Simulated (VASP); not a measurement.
Input of a VASP 6.6.1 run:

The input INCAR:

```
SYSTEM = RbCmO2
  PREC = Accurate
  ENCUT = 520
  EDIFF = 1E-6
  ISMEAR = 0
  SIGMA = 0.05
  LREAL = .False.
  LASPH = .True.
  NELM = 150
  ALGO = Normal
  ISIF = 2
  LWAVE = .False.
  LCHARG = .False.
  ISPIN = 2
  MAGMOM = 0 7 0 0
  LORBIT = 11
  LMAXMIX = 6
  GGA = PE
  NBANDS = 32
```

Contents of KPOINTS:

```
Automatic mesh
0
Gamma
  6 6 6
  0 0 0
```

POSCAR

```
RbCmO2
1.0
    1.9143795933      1.1052675735      6.9499284471
   -1.9143795933      1.1052675735      6.9499284471
    0.0000000000     -2.2105351472      6.9499284471
Rb Cm O
1 1 2
Direct
    0.5000000000      0.5000000000      0.5000000000
    0.0000000000      0.0000000000      0.0000000000
    0.2667000000      0.2667000000      0.2667000000
    0.7333000000      0.7333000000      0.7333000000
```

Potentials or basis: VASP PAW PBE potentials, release 64 (Rb_sv, Cm, O).

Run with:

```sh
$ cat potpaw_PBE.64/Rb_sv/POTCAR potpaw_PBE.64/Cm/POTCAR potpaw_PBE.64/O/POTCAR > POTCAR
$ mpirun -np 1 vasp_std > vasp.out
```

Problem. What does it give for the site moments?

Solution. Rb +0.00; Cm +6.73; O -0.01 μB.

Problem. Estimate the pressure.

Solution. -11.2 GPa.

Problem. Predict the net moment.

Solution. 7.00 μB per cell.

Forces in eV/Å, atoms in the order of the input:
```
Rb   0.000  0.000  0.000
Cm   0.000  0.000  0.000
O    0.000  0.000  1.735
O    0.000  0.000 -1.735
```

Caveat: the magnetic or orbital state may not be the lowest; the cell stands under tension; forces of over 1 eV/Å act on the atoms, so gaps and moduli don't describe the material at rest.

Timing: the PBE single point behind this (4 atoms in its input) took 9 min (wall time) on one MPI rank of Intel Xeon Platinum 8559C (Emerald Rapids). The host was shared with other jobs, which can slow a run.
